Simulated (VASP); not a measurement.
# CoPdO2 (R-3m) in VASP: notebook

CoPdO2 is run at these levels: PBEsol, PBE; tasks: single point.

Everything below comes from runs of VASP 6.6.1. Logs are shortened: lines on timing, memory, paths and dates and some standing lists are left out, and cuts for length are marked.

**1. The cell of the first run**

It takes space group R-3m (No. 166, trigonal). The conventional cell has a = 2.863 Å, b = 2.863 Å, c = 17.873 Å, α = 90.00°, β = 90.00°, γ = 120.00°. Within 2.7 Å of Pd (site symmetry -3m) lie 2 O at 2.01 Å. Co (site symmetry -3m) has 6 O at 1.92 Å within 2.5 Å. O (site symmetry 3m) has 3 Co at 1.92 Å and 1 Pd at 2.01 Å within 2.5 Å.

**2. Single point, PBEsol**

Input file INCAR:

```
SYSTEM = CoPdO2
  ALGO = Normal
  EDIFF = 1E-6
  ENCUT = 520
  GGA = PS
  ISIF = 2
  ISMEAR = -1
  LASPH = .TRUE.
  LCHARG = .TRUE.
  LELF = .TRUE.
  LREAL = .FALSE.
  LVHAR = .TRUE.
  LWAVE = .FALSE.
  NBANDS = 24
  NELM = 100
  PREC = Accurate
  SIGMA = 0.05
```

Input file KPOINTS:

```
k-points
0
G
  11 11 11
  0 0 0
```

Input file POSCAR:

```
CoPdO2
1.0
    1.4316899074      0.8265865534      5.9577715763
   -1.4316899074      0.8265865534      5.9577715763
    0.0000000000     -1.6531731068      5.9577715763
Pd Co O
1 1 2
Direct
    0.0000000000      0.0000000000      0.0000000000
    0.5000000000      0.5000000000      0.5000000000
    0.1124760000      0.1124760000      0.1124760000
    0.8875240000      0.8875240000      0.8875240000
```

Potentials or basis: VASP PAW PBE potentials, release 64 (Pd, Co, O).

On the command line:

```console
$ cat potpaw_PBE.64/Pd/POTCAR potpaw_PBE.64/Co/POTCAR potpaw_PBE.64/O/POTCAR > POTCAR
$ mpirun -np 1 vasp_std > vasp.out
```

OUTCAR:

```text
SYSTEM = CoPdO2
   EDIFF = 1E-6
   ENCUT = 520
   GGA = PS
   ISIF = 2
   ISMEAR = -1
   LASPH = .TRUE.
   LREAL = .FALSE.
   NELM = 100
   PREC = Accurate

 ion  position               nearest neighbor table
   1  0.000  0.000  0.000-   3 2.01   4 2.01
   2  0.500  0.500  0.500-   3 1.92   4 1.92   3 1.92   3 1.92   4 1.92   4 1.92
   3  0.112  0.112  0.112-   2 1.92   2 1.92   2 1.92   1 2.01
   4  0.888  0.888  0.888-   2 1.92   2 1.92   2 1.92   1 2.01

  LATTYP: Found a trigonal (rhomboedric) cell.
 ALAT       =     6.1828814865
 COS(alpha) =     0.8927626487

  Lattice vectors:

 A1 = (   1.4316899074,   0.8265865534,   5.9577715763)
 A2 = (  -1.4316899074,   0.8265865534,   5.9577715763)
 A3 = (   0.0000000000,  -1.6531731068,   5.9577715763)

Analysis of symmetry for initial positions (statically):
=====================================================================
 Subroutine PRICEL returns:
 Original cell was already a primitive cell.

 Routine SETGRP: Setting up the symmetry group for a
 trigonal (rhombohedral) supercell.

 Subroutine GETGRP returns: Found 12 space group operations
 (whereof 12 operations were pure point group operations)
 out of a pool of 12 trial point group operations.

The static configuration has the point symmetry D_3d.

Analysis of symmetry for dynamics (positions and initial velocities):
=====================================================================
 Subroutine PRICEL returns:
 Original cell was already a primitive cell.

 Routine SETGRP: Setting up the symmetry group for a
 trigonal (rhombohedral) supercell.

 Subroutine GETGRP returns: Found 12 space group operations
 (whereof 12 operations were pure point group operations)
 out of a pool of 12 trial point group operations.

The dynamic configuration has the point symmetry D_3d.

 Subroutine INISYM returns: Found 12 space group operations
 (whereof 12 operations are pure point group operations),
 and found     1 'primitive' translations

----------------------------------------------------------------------------------------

                                     Primitive cell

  volume of cell :      42.3031

  direct lattice vectors                    reciprocal lattice vectors
[... 88 lines left out ...]
   LASPH  =      T    aspherical Exc in radial PAW
   ENCUT  =  520.0 eV  38.22 Ry    6.18 a.u.  11.50 11.50 11.50*2*pi/ulx,y,z
   NELM   =    100;   NELMIN=  2; NELMDL= -5     # of ELM steps
   EDIFF  = 0.1E-05   stopping-criterion for ELM
   LREAL  =      F    real-space projection
   EDIFFG = 0.1E-04   stopping-criterion for IOM
   NSW    =      0    number of steps for IOM
   IBRION =     -1    ionic relax: 0-MD 1-quasi-New 2-CG
   NFREE  =      0    steps in history (QN), initial steepest desc. (CG)
   ISIF   =      2    stress and relaxation
   ISYM   =      2    0-nonsym 1-usesym 2-fastsym
   POTIM  = 0.5000    time-step for ionic-motion
   TEBEG  =    0.0;   TEEND  =   0.0 temperature during run
   PSTRESS=    0.0 pullay stress
   NELECT =      31.0000    total number of electrons
   NUPDOWN=      -1.0000    fix difference up-down
   EMIN   =  10.00;   EMAX   =-10.00  energy-range for DOS
   EFERMI =   0.00;   METHOD = LEGACY
   ISMEAR =    -1;   SIGMA  =   0.05  broadening in eV -4-tet -1-fermi 0-gaus
   EFERMI_NEDOS =   21; number of points for ismear=-14 and -15
   IALGO  =     38    algorithm
   IMIX   =      4    mixing-type and parameters
     AMIX     =   0.40;   BMIX     =  1.00
     AMIX_MAG =   1.60;   BMIX_MAG =  1.00
  volume/ion in A,a.u.               =      10.58        71.37
  Fermi-wavevector in a.u.,A,eV,Ry     =   1.475949  2.789139 29.639266  2.178425
  Thomas-Fermi vector in A             =   2.590535
   LORBIT       =      0    0 simple, 1 ext, 2 COOP (PROOUT), +10 PAW based schemes
   GGA     = PS    functional components
   LHFCALC =     F    Hartree Fock is set to
   AEXX    =    0.0000 exact exchange contribution
   IVDW    =     0    specifies the selected vdW correction
   LEPSILON=     F    determine dielectric tensor
   LRPA    =     F    only Hartree local field effects (RPA)
 non-spin polarized calculation
  energy-cutoff  :      520.00
  volume of cell :       42.30
 maximum number of plane-waves:      1168
 NGX is ok and might be reduce to    48
   NGX = 23   NGY = 23   NGZ = 23

 number of electron      30.9999999 magnetization

 Free energy of the ion-electron system (eV)
  ---------------------------------------------------
  ext. energy  EPLUGINS =         0.00000000
  ---------------------------------------------------
  free energy    TOTEN  =       -27.70754577 eV

  energy without entropy =      -27.70459940  energy(sigma->0) =      -27.70607259

 E-fermi :   7.1913     XC(G=0): -12.5788

 val. band max:        7.0601692509   @ k =  -0.1818   0.1818   0.0000
 cond. band min:       7.3645315747   @ k =   0.4545   0.4545  -0.0000
 fundamental gap:      0.3043623238
 Fermi energy:         7.1912826501

 k-point     1 :       0.0000    0.0000    0.0000
  band No.  band energies     occupation
      1     -13.4242      2.00000
      2     -11.5724      2.00000
      3      -1.1202      2.00000
      4       1.3248      2.00000
      5       1.3248      2.00000
      6       2.3569      2.00000
[... 637 lines left out ...]
     23      20.5771      0.00000
     24      21.5131      0.00000

 [... further k-points ...]

------------------------ aborting loop because EDIFF is reached ----------------------------------------

  FORCE on cell =-STRESS in cart. coord.  units (eV):
  Direction    XX          YY          ZZ          XY          YZ          ZX
  --------------------------------------------------------------------------------------
  -------------------------------------------------------------------------------------
  Total       -2.6491112     -2.6491112     -3.2198870      0.0000000      0.0000000      0.0000000
  in kB     -100.3317455   -100.3317455   -121.9491600      0.0000000      0.0000000      0.0000000
  external PRESSURE =    -107.5375504 kB  Pullay stress =       0.0000000 kB

 VOLUME and BASIS-vectors are now :
 -----------------------------------------------------------------------------
  energy-cutoff  :      520.00
  volume of cell :       42.30
      direct lattice vectors                 reciprocal lattice vectors
     1.431689907  0.826586553  5.957771576     0.349237637  0.201632444  0.055949331
    -1.431689907  0.826586553  5.957771576    -0.349237637  0.201632444  0.055949331
     0.000000000 -1.653173107  5.957771576     0.000000000 -0.403264887  0.055949331

 POSITION                                       TOTAL-FORCE (eV/Angst)
 -----------------------------------------------------------------------------------
      0.00000      0.00000      0.00000         0.000000     -0.000000      0.000000
      0.00000      0.00000      8.93666         0.000000     -0.000000      0.000000
      0.00000      0.00000      2.01032         0.000000     -0.000000      0.194165
      0.00000      0.00000     15.86300         0.000000      0.000000     -0.194165
 -----------------------------------------------------------------------------------
    total drift:                                0.000000      0.000000     -0.000000

  FREE ENERGIE OF THE ION-ELECTRON SYSTEM (eV)
  ---------------------------------------------------
  free  energy   TOTEN  =       -27.7075457678 eV

  energy  without entropy=      -27.7045994033  energy(sigma->0) =      -27.70607259
```

OSZICAR:

```text
N       E                     dE             d eps       ncg     rms          rms(c)
DAV:   1     0.237483311903E+03    0.23748E+03   -0.14711E+04  7008   0.141E+03
DAV:   2    -0.153612258838E+02   -0.25284E+03   -0.22631E+03  7616   0.340E+02
DAV:   3    -0.328462504628E+02   -0.17485E+02   -0.17009E+02  8584   0.101E+02
[... 11 lines left out ...]
DAV:  15    -0.277075761637E+02    0.53605E-04   -0.10875E-04 10112   0.111E-01    0.696E-02
DAV:  16    -0.277075539741E+02    0.22190E-04   -0.16585E-05 10904   0.551E-02    0.395E-02
DAV:  17    -0.277075487853E+02    0.51888E-05   -0.59503E-06  9912   0.265E-02    0.212E-02
DAV:  18    -0.277075460045E+02    0.27808E-05   -0.15741E-06  6656   0.239E-02    0.804E-03
DAV:  19    -0.277075457678E+02    0.23666E-06   -0.19627E-06  5552   0.113E-02
   1 F= -.27707546E+02 E0= -.27706073E+02  d E =-.294636E-02
```

stdout:

```text
POSCAR found type information on POSCAR PdCoO
 POSCAR found :  3 types and       4 ions
 scaLAPACK will be used
 -----------------------------------------------------------------------------
|                                                                             |
|                                                                             |
|     You enforced a specific xc type in the INCAR file but a different       |
|     I HOPE YOU KNOW WHAT YOU ARE DOING!                                     |
|                                                                             |
 -----------------------------------------------------------------------------

 LDA part: xc-table for (Slater+PW92), standard interpolation
 POSCAR, INCAR and KPOINTS ok, starting setup
 FFT: planning ... GRIDC
 FFT: planning ... GRID_SOFT
 FFT: planning ... GRID
 WAVECAR not read
 entering main loop
```

It took 21 min on 1 thread of AMD EPYC 7R13, shared host; peak memory 0.4 GiB.

Results:

```yaml
Free_energy: -27.7075 eV
Pressure: -10.8 GPa
Largest_force: 0.194 eV/Å
```

Forces in eV/Å, atoms in the order of the input:
```
Pd   0.000  0.000  0.000
Co   0.000  0.000  0.000
O    0.000  0.000  0.194
O    0.000  0.000 -0.194
```

Caveat: the PAW data sets were made with another functional, which shifts forces and pressure a little; an odd number of electrons without spin polarisation forces a metal; a magnetic or distorted state may lie lower; the run has no spin polarisation; semilocal functionals often make such compounds metallic where correlation or magnetic order opens a gap, which also shifts bond lengths. With open d or f shells a metallic result of PBEsol can be an artefact of self-interaction; +U or a hybrid may open a gap.

**3. Single point, PBEsol, collinear spin, ferromagnetic start (volume scaled by 1.04)**

Input file INCAR:

```
SYSTEM = CoPdO2
PREC = Accurate
ENCUT = 520
EDIFF = 1E-7
ISMEAR = -1
SIGMA = 0.05
LREAL = .FALSE.
LASPH = .TRUE.
NELM = 150
ALGO = Normal
ISIF = 2
LWAVE = .FALSE.
LCHARG = .FALSE.
ISPIN = 2
MAGMOM = 0 2 0 0
LORBIT = 11
LMAXMIX = 4
GGA = PS
NBANDS = 28
```

Input file KPOINTS:

```
Automatic mesh
0
G
  11 11 11
  0 0 0
```

Input file POSCAR:

```
CoPdO2
1.0
    1.4505300930      0.8374639396      6.0361722983
   -1.4505300930      0.8374639396      6.0361722983
    0.0000000000     -1.6749278793      6.0361722983
Pd Co O
1 1 2
Direct
    0.0000000000      0.0000000000      0.0000000000
    0.5000000000      0.5000000000      0.5000000000
    0.1124760000      0.1124760000      0.1124760000
    0.8875240000      0.8875240000      0.8875240000
```

Potentials or basis: VASP PAW PBE potentials, release 64 (Pd, Co, O).

On the command line:

```console
$ cat potpaw_PBE.64/Pd/POTCAR potpaw_PBE.64/Co/POTCAR potpaw_PBE.64/O/POTCAR > POTCAR
$ mpirun -np 1 vasp_std > vasp.out
```

It took 22 min on 1 thread of Intel Xeon Platinum 8259CL at 2.50GHz (Skylake/Cascade Lake), shared host; peak memory 0.61 GiB.

The run converged. Its results:

```
Free energy                                           : -27.5591 eV
Pressure                                              : -17.5 GPa
Largest force                                         : 0.319 eV/Å
Net moment                                            : 0.00 μB per cell
Valence electrons inside the program's atomic spheres : Pd 9.27; Co 8.27; O 4.93
```

Forces on the atoms (eV/Å):
```
Pd   0.000  0.000  0.000
Co   0.000  0.000  0.000
O    0.000  0.000  0.319
O    0.000  0.000 -0.319
```

Stress tensor (GPa, compression positive):
```
-16.10   0.00   0.00
  0.00 -16.10   0.00
  0.00   0.00 -20.27
```

Levels at points of the mesh, in eV from the Fermi level:
Spin up:
| k point | band 12 | band 13 | band 14 | band 15 | band 16 | band 17 | band 18 | band 19 | band 20 | band 21 |
| --- | --- | --- | --- | --- | --- | --- | --- | --- | --- | --- |
| (0.00, 0.00, 0.00) | -1.42 | -1.42 | -1.22 | -1.22 | -0.76 | 2.00 | 2.00 | 2.71 | 6.33 | 8.87 |
Spin down:
```csv
k point,band 13,band 14,band 15,band 16,band 17,band 18,band 19,band 20
"(0.00, 0.00, 0.00)",-1.42,-1.22,-1.22,-0.76,2.00,2.00,2.71,6.33
```

Caveat: the starting moments collapsed, and a magnetic state may lie lower; the PAW data sets were made with another functional, which shifts forces and pressure a little; semilocal functionals often make such compounds metallic where correlation or magnetic order opens a gap, which also shifts bond lengths.

(Part 1 of 2 ends here.)
